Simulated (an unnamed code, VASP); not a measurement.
Hf4F3: VASP beside the unnamed code

```xyz
7
Lattice="3.1869 0.0000 0.0000 -1.5934 2.7599 0.0000 0.0000 0.0000 13.7648" Properties=species:S:1:pos:R:3 pbc="T T T"
Hf    1.5934    0.9200   12.0165
Hf    0.0000    1.8399    1.7484
Hf    1.5934    0.9200    4.1413
Hf    0.0000    1.8399    9.6235
F     0.0000    0.0000    0.0000
F     0.0000    1.8399    5.5352
F     1.5934    0.9200    8.2296
```

Alike in both runs: functional PBE; k mesh 6 × 6 × 2; occupations gaussian, width 0.2 eV; no spin polarisation.

The unnamed code relaxed the structure, and its values are those at the end. VASP's run is a single point on that final structure, the one shown.

|  | VASP | unnamed code |
| --- | --- | --- |
| version | VASP 6.6.1 | unnamed code |
| potentials or method | VASP PAW PBE potentials, release 64 (Hf_pv, F) | scalar-relativistic, plane waves, PAW |
| plane-wave cutoff (eV) | 520 | 420 |
| valence electrons in the cell | 61 | 125 |

The unnamed code gave:

| Quantity | Value |
| --- | --- |
| gap on the k mesh at the Fermi level (eV) | none |
| pressure (GPa) | 0.0 |
| rms of the force components (eV/Å) | 0.004 |

What did VASP give for the same quantities?

gap on the k mesh at the Fermi level (eV): none; pressure (GPa): -1.1; rms of the force components (eV/Å): 0.049.

A gap of «none» marks a metal or a gap that the smearing closes. VASP's potentials hold 61 valence electrons a cell and the unnamed code's 125, so a difference there can come from the potentials and not from the codes.

The k mesh is coarse, so the values compare programs but aren't converged. Neither program's run includes spin-orbit coupling.

Run times:

- unnamed code: 27 s of wall time on 1 thread of an AMD EPYC 9R45 (Zen 5), started by `dft run input.yaml --threads 1 --pin off --max-ram 2560MiB --backend cpu --events-out ev --progress --plain --runs-dir out`.

Each run was timed once on a host shared with other jobs, which can slow it. The unnamed code's time covers its whole relaxation, of 11 steps. The unnamed code was a development build.
